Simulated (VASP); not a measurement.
Input of a VASP 6.6.1 run:

Contents of INCAR:

```
PREC = Accurate
ENCUT = 520
EDIFF = 1E-7
ISMEAR = 0
SIGMA = 0.05
LREAL = F
LASPH = T
NELM = 100
ALGO = Normal
ISIF = 2
LWAVE = F
LCHARG = F
GGA = PE
NBANDS = 15
```

File KPOINTS:

```
Automatic mesh
0
Gamma
  10 10 10
```

Contents of POSCAR:

```
BaS
1.0
   -0.0072870757      3.2407060822      3.2710359480
    3.2176817813      0.0022664308      3.2614824416
    3.2112464657      3.2247172602      0.0087017464
Ba S
1 1
Direct
    0.4904589176      0.4868873371      0.5182620508
    0.0095410824      0.0131126629     -0.0182620508
```

Potentials or basis: VASP PAW PBE potentials, release 64 (Ba_sv, S).

Run with:

```console
$ cat potpaw_PBE.64/Ba_sv/POTCAR potpaw_PBE.64/S/POTCAR > POTCAR
$ mpirun -np 1 vasp_std > vasp.out
```

Predict the largest force.

0.263 eV/Å.

What does it give for the band gap on the k mesh?

2.22 eV (least direct gap 2.35 eV).

Stress tensor (GPa, compression positive):
```
 0.03  0.07  0.04
 0.07 -0.19 -0.05
 0.04 -0.05 -0.15
```

Caveat: the cell differs from its parent crystal (atoms moved at random and the cell strained at random); spin-orbit coupling is left out, which moves the levels of the heavy elements. A k mesh can miss the band edges.

The PBE single point behind this (2 atoms in its input) took 3.2 min (wall time) on one MPI rank of Intel Xeon 6975P-C (Granite Rapids). The host was shared with other jobs, which can slow a run.
